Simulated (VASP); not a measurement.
A run of VASP 6.6.1 is set up as follows.

INCAR

```
SYSTEM = AlGaSbN
ALGO = Normal
EDIFF = 1E-8
ENCUT = 520
GGA = PE
GGA_COMPAT = .False.
ISIF = 2
ISMEAR = -1
LASPH = .True.
LCHARG = .False.
LEFG = .True.
LREAL = .False.
LWAVE = .False.
NBANDS = 21
NELM = 120
PREC = Accurate
SIGMA = 0.15
```

The input KPOINTS:

```
k-points
0
Gamma
  12 12 8
  0 0 0
```

File POSCAR:

```
AlGaSbN
1.0
    3.1978932499      0.0000000000      0.0000000000
    0.0000000000      4.0836853252      0.0000000000
    0.0000000000      0.0000000000      5.8453009362
Al Ga Sb N
1 1 1 1
Direct
    0.5000000000      0.5000000000      0.4130423613
    0.0000000000      0.0000000000      0.1256108462
    0.5000000000      0.0000000000      0.7168197319
    0.0000000000      0.5000000000      0.2445270606
```

Potentials or basis: VASP PAW PBE potentials, release 64 (Al, Ga_d, Sb, N).

Launch:

```bash
$ cat potpaw_PBE.64/Al/POTCAR potpaw_PBE.64/Ga_d/POTCAR potpaw_PBE.64/Sb/POTCAR potpaw_PBE.64/N/POTCAR > POTCAR
$ mpirun -np 1 vasp_std > vasp.out
```

Q: Estimate the pressure.

A: 0.1 GPa.

Q: What does it give for the band gap on the k mesh?

A: Zero (bands 13 and 14 overlap by 2.56 eV).

Stress tensor (GPa, compression positive):
```
0.00 0.00 0.00
0.00 0.22 0.00
0.00 0.00 0.08
```

Caveat: without QUAD_EFG the Cq values of the log hold for a quadrupole moment of 1 mb, not for the nuclei; spin-orbit coupling is left out, which moves the levels of the heavy elements.

Timing: the VASP run behind this (4 atoms in its input) took 9.1 min of wall time on one MPI rank of virtual AMD Turin. The host was shared with other jobs, which can slow a run.
